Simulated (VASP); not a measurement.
# InGa14As16 (a cell with a defect) in VASP: a series of runs, part 2 of 2

VASP 6.6.1. The steps go on from the part before.

### Step 4. Single point, PBE

INCAR reads:

```
PREC = Accurate
ENCUT = 400
EDIFF = 1E-6
ISMEAR = -1
SIGMA = 0.01
LREAL = Auto
LASPH = True
NELM = 120
ALGO = Normal
ISIF = 2
LWAVE = False
LCHARG = False
GGA = PE
NELECT = 278.0
NBANDS = 158
GGA_COMPAT = False
```

KPOINTS reads:

```
Automatic mesh
0
Gamma
  1 1 1
  0.25 0.25 0.25
```

POSCAR reads:

```
InGa14As16
1.0
   -5.6649742000      5.6649742000     -5.6649742000
    5.6649742000      5.6649742000      5.6649742000
    5.6649742000     -5.6649742000     -5.6649742000
In Ga As
1 14 16
Direct
    0.2492532864      0.2487996611      0.4838942167
   -0.0005208872      0.2376060446      0.7507711092
   -0.0017007962      0.5019299139      0.5017002459
   -0.0011978801      0.7413018382      0.2367357737
    0.2381826206     -0.0010566229      0.7508392937
    0.2551073890      0.4919312025      0.2522217198
    0.2374484274      0.7473628151      0.0014382977
    0.5023424259     -0.0021576543      0.5016670797
    0.4924485660      0.2545598782      0.2521584459
    0.5025946819      0.5021970328      0.0038939005
    0.5125511999      0.7664805505      0.7666335386
    0.7418082486     -0.0017866673      0.2367556058
    0.7478299484      0.2369751675      0.0014671653
    0.7670271304      0.5119233970      0.7666728532
    0.7641114125      0.7636076259      0.5116010790
    0.0005073603     -0.0000209842      0.7791026087
   -0.0141320248      0.2475095290      0.4991963004
    0.0003518442      0.4950997451      0.2490485925
    0.0023659090      0.7780267585      0.0037309551
    0.2479655804     -0.0145807567      0.4992145004
    0.2193290639      0.2187987510      0.2003542482
    0.2495372541      0.5002605878      0.0001067343
    0.2507419858      0.7514728986      0.7545249468
    0.4956083252     -0.0001716605      0.2490309844
    0.5007517938      0.2491165189      0.0000869512
    0.5127360383      0.5121927918      0.7607193200
    0.5041704963      0.7490662203      0.5039041459
    0.7785273938      0.0019227637      0.0037867156
    0.7519992109      0.2501482490      0.7545226584
    0.7495102615      0.5036523893      0.5039271201
    0.7537516661      0.7532075436      0.2529473317
```

Potentials or basis: VASP PAW PBE potentials, release 64 (In_d, Ga_d, As).

On the command line:

```sh
> cat potpaw_PBE.64/In_d/POTCAR potpaw_PBE.64/Ga_d/POTCAR potpaw_PBE.64/As/POTCAR > POTCAR
> mpirun -np 1 vasp_std > vasp.out
```

OUTCAR:

```text
PREC = Accurate
   ENCUT = 400
   EDIFF = 1E-6
   ISMEAR = -1
   LREAL = Auto
   LASPH = True
   NELM = 120
   ISIF = 2
   GGA = PE
   NELECT = 278.0

 ion  position               nearest neighbor table
   1  0.249  0.249  0.484-  21 2.60  26 2.63  17 2.63  20 2.63
   2  0.999  0.238  0.751-  16 2.44  17 2.46  29 2.48  22 2.50
   3  0.998  0.502  0.502-  17 2.45  30 2.45  18 2.46  23 2.47
[... 413 lines left out ...]
  -------------------------------------------------------------------------------------
  Total       37.5583886     38.2853905     37.5494617     -0.0186939      0.0134092      0.5089958
  in kB       82.7491866     84.3509278     82.7295187     -0.0411866      0.0295433      1.1214270
  external PRESSURE =      83.2765443 kB  Pullay stress =       0.0000000 kB

 VOLUME and BASIS-vectors are now :
 -----------------------------------------------------------------------------
  energy-cutoff  :      400.00
  volume of cell :      727.20
      direct lattice vectors                 reciprocal lattice vectors
    -5.664974200  5.664974200 -5.664974200     0.000000000  0.088261655 -0.088261655
     5.664974200  5.664974200  5.664974200     0.088261655  0.088261655  0.000000000
     5.664974200 -5.664974200 -5.664974200     0.088261655  0.000000000 -0.088261655

 POSITION                                       TOTAL-FORCE (eV/Angst)
 -----------------------------------------------------------------------------------
      2.73868      0.08021     -2.74382        -0.001697      0.009123      0.001047
     -0.06289      2.75496     -8.56909         0.004037     -0.004383      0.001316
      0.03020      5.65664     -5.65404         0.007096      0.001191     -0.000275
     -0.11763      8.51654     -2.79983        -0.000555     -0.006970      0.004850
      8.56318      2.75480      0.05620        -0.002221     -0.004278     -0.001303
      2.77043      2.80312     -0.08723        -0.007113     -0.003704      0.005236
[... 23 lines left out ...]
      1.46196      4.24440     -4.24751        -0.006695      0.001683     -0.007086
      1.42986      7.10394     -1.43602         0.001274      0.000391     -0.004160
 -----------------------------------------------------------------------------------
    total drift:                                0.006802     -0.005877     -0.006350

  FREE ENERGIE OF THE ION-ELECTRON SYSTEM (eV)
  ---------------------------------------------------
  free  energy   TOTEN  =      -111.8577065956 eV

  energy  without entropy=     -111.8577065956  energy(sigma->0) =     -111.85770660
```

stdout:

```text
POSCAR found type information on POSCAR InGaAs
 POSCAR found :  3 types and      31 ions
 scaLAPACK will be used
 LDA part: xc-table for (Slater+PW92), standard interpolation
 POSCAR, INCAR and KPOINTS ok, starting setup
 FFT: planning ... GRIDC
 FFT: planning ... GRID_SOFT
 FFT: planning ... GRID
 WAVECAR not read
 entering main loop
 the old and the new charge density differ
 old charge density:   275.00000 new  278.00000
    0.134E+01
```

Wall time 3.4 min (1 thread of Intel Xeon 8259CL, shared host); peak memory 0.6 GiB.

Results:

```
Free energy   : -111.8577 eV
Largest force : 0.038 eV/Å
```

Forces on the atoms (eV/Å):
```
In  -0.002  0.009  0.001
Ga   0.004 -0.004  0.001
Ga   0.007  0.001  0.000
Ga  -0.001 -0.007  0.005
Ga  -0.002 -0.004 -0.001
Ga  -0.007 -0.004  0.005
Ga  -0.004  0.002 -0.001
Ga  -0.001  0.001 -0.009
Ga  -0.004 -0.004  0.006
Ga  -0.002  0.000 -0.002
Ga   0.001  0.001  0.011
Ga  -0.003 -0.006  0.002
Ga  -0.001  0.003  0.003
Ga  -0.011  0.002  0.001
Ga  -0.001  0.012  0.001
As   0.022 -0.019 -0.025
As  -0.012  0.004 -0.001
As  -0.006  0.000 -0.008
As   0.018  0.019  0.010
As   0.001  0.004  0.006
As  -0.010 -0.013  0.008
As   0.006 -0.008  0.008
As   0.000 -0.003 -0.005
As   0.008 -0.002  0.008
As   0.001 -0.002  0.003
As   0.003 -0.010 -0.004
As   0.007  0.003  0.005
As  -0.007  0.020 -0.019
As   0.000  0.000  0.004
As  -0.007  0.002 -0.007
As   0.001  0.000 -0.004
```

Caveat: the k points lie up to 0.78 Å⁻¹ apart; the cell carries a net charge on a neutralising background, which shifts energy and pressure; the cell is charged against a uniform background, so pressure and absolute levels hang on convention; spin-orbit coupling is left out, which moves the levels of the heavy elements.

### Step 5. Single point, PBE

INCAR reads:

```
PREC = Accurate ; ENCUT = 400
EDIFF = 1E-6 ; ISMEAR = -1
SIGMA = 0.01 ; LREAL = Auto
LASPH = T ; NELM = 120
ALGO = Normal ; ISIF = 2
LWAVE = F ; LCHARG = F
GGA = PE ; NELECT = 278.0
NBANDS = 158 ; GGA_COMPAT = F
```

KPOINTS is that of step 4.

POSCAR reads:

```
InGa14As16
1.0
   -5.6649742000      5.6649742000     -5.6649742000
    5.6649742000      5.6649742000      5.6649742000
    5.6649742000     -5.6649742000     -5.6649742000
In Ga As
1 14 16
Direct
    0.0159494989      0.0157087211      0.0157511750
   -0.0024883608      0.2517481898      0.7347787215
   -0.0030399079      0.4867770625      0.4994839164
    0.0134204495      0.7565117419      0.2647265366
    0.2524246271     -0.0029676216      0.7350546274
    0.2538629390      0.4907709024      0.2494144634
    0.2519601060      0.7476041992     -0.0003641676
    0.4871396413     -0.0033564142      0.4995921252
    0.4912921757      0.2534108628      0.2493784526
    0.5031896703      0.5029895811     -0.0108905174
    0.4994766790      0.7376915326      0.7504212464
    0.7568714964      0.0126855829      0.2647067660
    0.7478898139      0.2513419214     -0.0004203020
    0.7383735305      0.4990483452      0.7508528459
    0.7497561948      0.7491766688      0.4971860243
    0.0033031042      0.0027993067      0.7395426443
    0.0262855566      0.2500517125      0.4976346582
    0.0024080427      0.4976242434      0.2521610778
   -0.0000965583      0.7374749385      0.0019782085
    0.2504886077      0.0259490149      0.4978174481
    0.2691535647      0.2686544451      0.2998725925
    0.2515410397      0.4966099404     -0.0021913604
    0.2483617666      0.7468348223      0.7466775400
    0.4981474585      0.0019872112      0.2522309810
    0.4971116197      0.2512548954     -0.0021444052
    0.4720709937      0.4714751393      0.7215475933
    0.5007151665      0.7511189548      0.5013092557
    0.7376380461     -0.0007274526      0.0019072461
    0.7474247632      0.2478017464      0.7467171695
    0.7515138374      0.5001826840      0.5015019309
    0.7517013935      0.7511377545      0.2480055425
```

On the command line:

```sh
> cat potpaw_PBE.64/In_d/POTCAR potpaw_PBE.64/Ga_d/POTCAR potpaw_PBE.64/As/POTCAR > POTCAR
> mpirun -np 1 vasp_std > vasp.out
```

Wall time 3.5 min (1 thread of Intel Xeon 8259CL, shared host); peak memory 0.61 GiB.

It converged, with:

| Item | Value |
| --- | --- |
| Free energy | -111.8577 eV |
| Largest force | 0.031 eV/Å |

Forces in eV/Å, atoms in the order of the input:
```
In   0.004 -0.003 -0.009
Ga   0.007 -0.010  0.003
Ga   0.005  0.012 -0.003
Ga  -0.008 -0.016 -0.004
Ga  -0.004 -0.009  0.003
Ga  -0.001  0.006 -0.001
Ga  -0.012 -0.010 -0.005
Ga  -0.003  0.017 -0.007
Ga   0.002  0.004  0.001
Ga   0.002  0.008 -0.015
Ga   0.003 -0.003  0.004
Ga   0.009 -0.009  0.009
Ga   0.005 -0.002  0.010
Ga  -0.011  0.001  0.000
Ga  -0.002  0.011  0.006
As  -0.003 -0.015 -0.002
As  -0.025  0.013 -0.012
As   0.004  0.001 -0.008
As   0.016  0.007  0.005
As   0.015  0.008  0.024
As   0.018 -0.013 -0.020
As   0.006  0.006  0.011
As  -0.006  0.001  0.008
As   0.010 -0.002 -0.002
As  -0.005  0.010  0.000
As  -0.015 -0.016  0.020
As   0.004 -0.008  0.002
As  -0.010  0.010 -0.015
As  -0.003  0.004  0.005
As  -0.003 -0.006 -0.005
As   0.002  0.005 -0.002
```

Levels at points of the mesh, in eV from the Fermi level:
```csv
k point,band 137,band 138,band 139,band 140,band 141,band 142
"(0.25, 0.25, 0.25)",-0.36,-0.36,-0.27,1.20,1.21,1.29
```

Caveat: the k points lie up to 0.78 Å⁻¹ apart; the cell carries a net charge on a neutralising background, which shifts energy and pressure; the cell is charged against a uniform background, so pressure and absolute levels hang on convention; spin-orbit coupling is left out, which moves the levels of the heavy elements.
